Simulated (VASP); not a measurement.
System: GeSO, a slab with vacuum.

```
CELL_PARAMETERS angstrom
3.15814 0.00000 0.00000
-1.57907 2.73503 0.00000
0.00000 0.00000 28.65269
ATOMIC_POSITIONS crystal
Ge 0.00000 0.00000 0.32002
O 0.33333 0.66667 0.35167
S 0.66667 0.33333 0.27063
```

Base run:

```yaml
Program: VASP 6.6.1
Functional: PBE
Potentials_or_basis: VASP PAW PBE potentials, release 64 (Ge_d, O, S)
Cutoff: 520 eV
k_mesh: 9 × 9 × 1
Occupations: gaussian, width 0.01 eV
Spin: no spin polarisation
```

Its results: band gap on the k mesh 0.66 eV; largest force 0.458 eV/Å.

Q: The run is repeated on the same cell with these changes: functional from PBE to r2SCAN; further incar settings from ALGO = Normal; EDIFF = 1e-06; NBANDS = 20 to ALGO = Normal; EDIFF = 1e-07; NBANDS = 20. What comes out?

A: Band gap on the k mesh 1.03 eV; largest force 0.042 eV/Å.

Caveats: semilocal functionals underestimate gaps, and a narrow one can read as zero (at least some runs); the PAW data sets were made with another functional, which shifts forces and pressure a little (at least some runs).

A k mesh can miss the band edges.

Wall-clock times with 3 atoms in the input: PBE single point, 66 s; r2SCAN single point, 3.6 min. They ran on one MPI rank of Intel Xeon Platinum 8559C (Emerald Rapids). Launch command: `mpirun -np 1 vasp_std > vasp.out`. This isn't a like-for-like benchmark. The hosts were shared with other jobs.
